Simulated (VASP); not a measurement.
**Ga35N35F (a cell with a defect): relaxation of the atoms with PBE**

Ga35N35F (a cell with a defect):

```
CELL_PARAMETERS angstrom
9.65586 0.00000 0.00000
-4.82793 8.36222 0.00000
0.00000 0.00000 10.48707
ATOMIC_POSITIONS crystal
Ga 0.22222 0.11111 0.24957
Ga 0.11111 0.22222 0.49957
Ga 0.22222 0.11111 0.74957
Ga 0.11111 0.22222 0.99957
Ga 0.22222 0.44444 0.24957
Ga 0.11111 0.55556 0.49957
Ga 0.22222 0.44444 0.74957
Ga 0.11111 0.55556 0.99957
Ga 0.22222 0.77778 0.24957
Ga 0.11111 0.88889 0.49957
Ga 0.22222 0.77778 0.74957
Ga 0.11111 0.88889 0.99957
Ga 0.55556 0.11111 0.24957
Ga 0.44444 0.22222 0.49957
Ga 0.55556 0.11111 0.74957
Ga 0.44444 0.22222 0.99957
Ga 0.55556 0.44444 0.24957
Ga 0.55556 0.44444 0.74957
Ga 0.44444 0.55556 0.99957
Ga 0.55556 0.77778 0.24957
Ga 0.44444 0.88889 0.49957
Ga 0.55556 0.77778 0.74957
Ga 0.44444 0.88889 0.99957
Ga 0.88889 0.11111 0.24957
Ga 0.77778 0.22222 0.49957
Ga 0.88889 0.11111 0.74957
Ga 0.77778 0.22222 0.99957
Ga 0.88889 0.44444 0.24957
Ga 0.77778 0.55556 0.49957
Ga 0.88889 0.44444 0.74957
Ga 0.77778 0.55556 0.99957
Ga 0.88889 0.77778 0.24957
Ga 0.77778 0.88889 0.49957
Ga 0.88889 0.77778 0.74957
Ga 0.77778 0.88889 0.99957
N 0.22222 0.11111 0.43793
N 0.11111 0.22222 0.18793
N 0.22222 0.11111 0.93793
N 0.11111 0.22222 0.68793
N 0.11111 0.55556 0.18793
N 0.22222 0.44444 0.93793
N 0.11111 0.55556 0.68793
N 0.22222 0.77778 0.43793
N 0.11111 0.88889 0.18793
N 0.22222 0.77778 0.93793
N 0.11111 0.88889 0.68793
N 0.55556 0.11111 0.43793
N 0.44444 0.22222 0.18793
N 0.55556 0.11111 0.93793
N 0.44444 0.22222 0.68793
N 0.55556 0.44444 0.43793
N 0.44444 0.55556 0.18793
N 0.55556 0.44444 0.93793
N 0.44444 0.55556 0.68793
N 0.55556 0.77778 0.43793
N 0.44444 0.88889 0.18793
N 0.55556 0.77778 0.93793
N 0.44444 0.88889 0.68793
N 0.88889 0.11111 0.43793
N 0.77778 0.22222 0.18793
N 0.88889 0.11111 0.93793
N 0.77778 0.22222 0.68793
N 0.88889 0.44444 0.43793
N 0.77778 0.55556 0.18793
N 0.88889 0.44444 0.93793
N 0.77778 0.55556 0.68793
N 0.88889 0.77778 0.43793
N 0.77778 0.88889 0.18793
N 0.88889 0.77778 0.93793
N 0.77778 0.88889 0.68793
F 0.22222 0.44444 0.43793
```

- Program: VASP 6.6.1
- Task: relaxation of the atoms
- Functional: PBE
- Potentials or basis: VASP PAW PBE potentials, release 64 (Ga_d, N, F)
- Cutoff: 520 eV
- k mesh: 1 × 1 × 1, shifted
- Occupations: gaussian, width 0.01 eV
- Spin: no spin polarisation
- Dipole correction: no
- Charge: 1
- Further INCAR settings: LREAL = Auto; ALGO = Normal; EDIFF = 1e-06; IBRION = 2; EDIFFG = -0.03; NSW = 100; NELECT = 636.0

```json
{
 "Energy gained by relaxing": "19.1 meV/atom",
 "Ionic steps": "14",
 "Largest force after relaxing": "0.027 eV/Å"
}
```

Forces in eV/Å, atoms in the order of the input:
```
Ga   0.003 -0.002  0.016
Ga   0.005 -0.017 -0.007
Ga   0.008 -0.005 -0.004
Ga   0.008 -0.008 -0.011
Ga   0.010  0.006 -0.011
Ga  -0.012  0.013 -0.007
Ga   0.016  0.009  0.010
Ga  -0.003  0.011 -0.011
Ga   0.000  0.003  0.016
Ga  -0.007 -0.004  0.001
Ga  -0.001  0.010 -0.004
Ga  -0.002 -0.001  0.005
Ga  -0.003 -0.002 -0.010
Ga  -0.002  0.008 -0.008
Ga   0.002  0.001  0.001
Ga   0.003  0.004 -0.002
Ga  -0.001  0.001 -0.004
Ga   0.006  0.004  0.010
Ga   0.016  0.009  0.019
Ga   0.001 -0.001 -0.004
Ga   0.006 -0.006 -0.008
Ga   0.006  0.003  0.010
Ga   0.004  0.001 -0.002
Ga   0.004  0.001  0.007
Ga   0.007  0.004 -0.005
Ga  -0.001 -0.004 -0.003
Ga   0.000  0.000 -0.016
Ga   0.003  0.003  0.007
Ga  -0.020 -0.004  0.002
Ga  -0.004  0.001 -0.003
Ga  -0.004  0.008  0.005
Ga  -0.003 -0.001 -0.006
Ga  -0.014 -0.016  0.002
Ga  -0.005 -0.003 -0.007
Ga   0.005 -0.008  0.005
N   -0.001 -0.002  0.007
N    0.000 -0.010 -0.002
N    0.000  0.014 -0.011
N    0.002 -0.009  0.010
N   -0.009  0.005 -0.002
N    0.005  0.003  0.014
N   -0.007  0.006  0.010
N   -0.003  0.000  0.007
N   -0.012 -0.007 -0.002
N    0.012 -0.007 -0.011
N    0.004  0.002 -0.014
N   -0.017 -0.010  0.014
N    0.010 -0.002  0.002
N   -0.001  0.000 -0.003
N    0.004  0.005  0.002
N   -0.014  0.012  0.012
N   -0.001  0.000 -0.003
N   -0.005  0.001  0.001
N    0.005  0.003 -0.015
N    0.004 -0.018  0.012
N    0.003  0.010  0.002
N   -0.002 -0.005  0.001
N    0.006  0.001  0.002
N   -0.009 -0.011  0.007
N   -0.006 -0.003  0.010
N    0.010  0.007 -0.005
N    0.004  0.002 -0.003
N   -0.014 -0.002  0.007
N    0.003  0.002 -0.006
N    0.011  0.005 -0.005
N    0.005 -0.008 -0.005
N   -0.006 -0.003  0.018
N    0.003  0.002 -0.006
N   -0.002 -0.001  0.000
N   -0.004  0.009 -0.005
F   -0.014 -0.008 -0.021
```

Step by step:
| step | energy change (eV) | largest force (eV/Å) | pressure (GPa) |
| --- | --- | --- | --- |
| 1 | 0.0000 | 3.0800 | -2.13 |
| 2 | -1.0202 | 0.8074 | -1.67 |
| 3 | -1.0309 | 0.7237 | -1.75 |
| 4 | -1.2041 | 0.5458 | -1.57 |
| 5 | -1.2138 | 0.5637 | -1.51 |
| 6 | -1.2931 | 0.4735 | -1.36 |
| 7 | -1.3075 | 0.4174 | -1.25 |
| 8 | -1.3401 | 0.2780 | -1.15 |
| 9 | -1.3409 | 0.2490 | -1.13 |
| 10 | -1.3536 | 0.1191 | -1.09 |
| 11 | -1.3540 | 0.0949 | -1.09 |
| 12 | -1.3571 | 0.0477 | -1.06 |
| 13 | -1.3571 | 0.0484 | -1.07 |
| 14 | -1.3585 | 0.0268 | -1.07 |

Final structure:
```
Ga N F
1.0
     9.65586    0.00000    0.00000
    -4.82793    8.36222    0.00000
     0.00000    0.00000   10.48707
Ga N F
35 35 1
Direct
  0.22355 0.11088 0.24807
  0.10126 0.20091 0.50605
  0.22383 0.11084 0.75128
  0.11007 0.22043 0.99759
  0.22354 0.44510 0.22800
  0.10126 0.56701 0.50605
  0.22536 0.44601 0.74775
  0.11007 0.55631 0.99759
  0.22355 0.77934 0.24807
  0.11030 0.88848 0.50004
  0.22383 0.77966 0.75128
  0.11049 0.88858 0.99993
  0.55529 0.11098 0.24962
  0.44364 0.22333 0.50263
  0.55613 0.11140 0.75045
  0.44483 0.22195 0.99935
  0.55618 0.44384 0.25092
  0.55683 0.44501 0.74738
  0.44719 0.55693 0.99520
  0.55618 0.77901 0.25092
  0.44364 0.88698 0.50263
  0.55683 0.77848 0.74738
  0.44483 0.88955 0.99935
  0.88729 0.11010 0.24939
  0.77710 0.22188 0.50042
  0.88759 0.11097 0.75071
  0.77741 0.22204 0.00024
  0.88729 0.44385 0.24939
  0.77498 0.55617 0.50066
  0.88759 0.44329 0.75071
  0.77836 0.55604 0.99947
  0.88861 0.77764 0.24934
  0.77498 0.88548 0.50066
  0.88917 0.77792 0.75018
  0.77836 0.88898 0.99947
  0.22322 0.11160 0.43716
  0.11083 0.22137 0.18853
  0.22205 0.11063 0.93847
  0.11198 0.22309 0.68826
  0.11083 0.55613 0.18853
  0.22153 0.44410 0.93934
  0.11198 0.55556 0.68826
  0.22322 0.77828 0.43716
  0.11113 0.88890 0.18836
  0.22205 0.77809 0.93847
  0.11171 0.88919 0.68792
  0.55570 0.11118 0.43801
  0.44409 0.22161 0.18703
  0.55599 0.11133 0.93818
  0.44453 0.22153 0.68921
  0.56547 0.43095 0.43303
  0.44659 0.55663 0.18827
  0.55671 0.44369 0.93833
  0.44672 0.55669 0.70394
  0.56547 0.80118 0.43303
  0.44409 0.88914 0.18703
  0.55671 0.77968 0.93833
  0.44453 0.88966 0.68921
  0.89046 0.11321 0.43788
  0.77789 0.22228 0.18853
  0.88872 0.11128 0.93824
  0.77803 0.22235 0.68810
  0.89046 0.44391 0.43788
  0.77857 0.55615 0.18740
  0.88872 0.44410 0.93824
  0.77971 0.55618 0.68821
  0.88924 0.77795 0.43796
  0.77857 0.88909 0.18740
  0.88924 0.77795 0.93797
  0.77971 0.89019 0.68821
  0.20171 0.43419 0.43221
```

Levels at points of the mesh, in eV from the Fermi level:
```
           k point  band 315  band 316  band 317  band 318  band 319  band 320  band 321  band 322
(0.25, 0.25, 0.25)     -0.59     -0.43     -0.39     -0.05      0.12      3.04      3.73      3.91
```

Wall time 47 min on 1 × NVIDIA H100 80GB with 1 thread of AMD EPYC 7R13 Processor (Zen 3), on a shared host, peak memory 2.1 GiB.

Caveat: the cell carries a net charge on a neutralising background, which shifts energy and pressure; the cell is charged against a uniform background, so pressure and absolute levels hang on convention.
